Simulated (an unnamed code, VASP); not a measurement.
# Two plane-wave programs on BN

```xyz
12
Lattice="1.8026 -1.8026 0.0000 1.8026 0.0000 -1.8026 7.3606 7.2104 7.0602" Properties=species:S:1:pos:R:3 pbc="T T T"
B     2.8539    1.0513    1.0513
B     2.8539   -0.7513   -0.7513
B     2.8539    2.8539    2.8539
B     6.4591    4.6565    4.6565
B     6.4591    2.8539    2.8539
B     8.2617    6.4591    4.6565
N     5.5578    1.9526    1.9526
N     5.5578    0.1500    0.1500
N     5.5578    3.7552    3.7552
N     9.1630    5.5578    5.5578
N     5.5578    5.5578    5.5578
N     1.9526    0.1500    0.1500
```

Alike in both runs: task single point; functional PBEsol; k mesh 10 × 10 × 2; occupations gaussian, width 0.05 eV; no spin polarisation.

|  | VASP | unnamed code |
| --- | --- | --- |
| version | VASP 6.6.1 | unnamed code |
| potentials or method | VASP PAW PBE potentials, release 64 (B, N) | scalar-relativistic, plane waves, PAW |
| plane-wave cutoff (eV) | 600 | 520 |
| valence electrons in the cell | 48 | 48 |

The unnamed code gave:

* gap on the k mesh at the Fermi level (eV): 4.00
* least direct gap on the mesh (eV): 5.89
* pressure (GPa): 0.0
* traceless stress, the component that is largest in VASP (GPa): -4.50
* rms of the force components (eV/Å): 0.269

Problem. Which values does VASP return?

Solution. gap on the k mesh at the Fermi level (eV): 3.99; least direct gap on the mesh (eV): 5.88; pressure (GPa): 0.4; traceless stress, the component that is largest in VASP (GPa): -4.50; rms of the force components (eV/Å): 0.268.

VASP's potentials were made for PBE, not for PBEsol, and the unnamed code warns of the same on its side. Atom by atom the forces differ by 0.001 eV/Å (rms over components).

Run times:

|  | VASP | unnamed code |
| --- | --- | --- |
| wall time | not given | 29 s |
| run on | 1 core | 2 threads |
| processor | virtual AMD Turin | Arm Neoverse N1 |
| launch command | `mpirun -np 1 vasp_std > vasp.out` | `dft run input.yaml --threads 2 --pin off --max-ram 4096MiB --backend cpu --events-out ev --progress --plain --runs-dir out` |

Each time is that of a single run on a shared host, so it is rough. A time includes anything else that the run computed. The unnamed code was a development build.
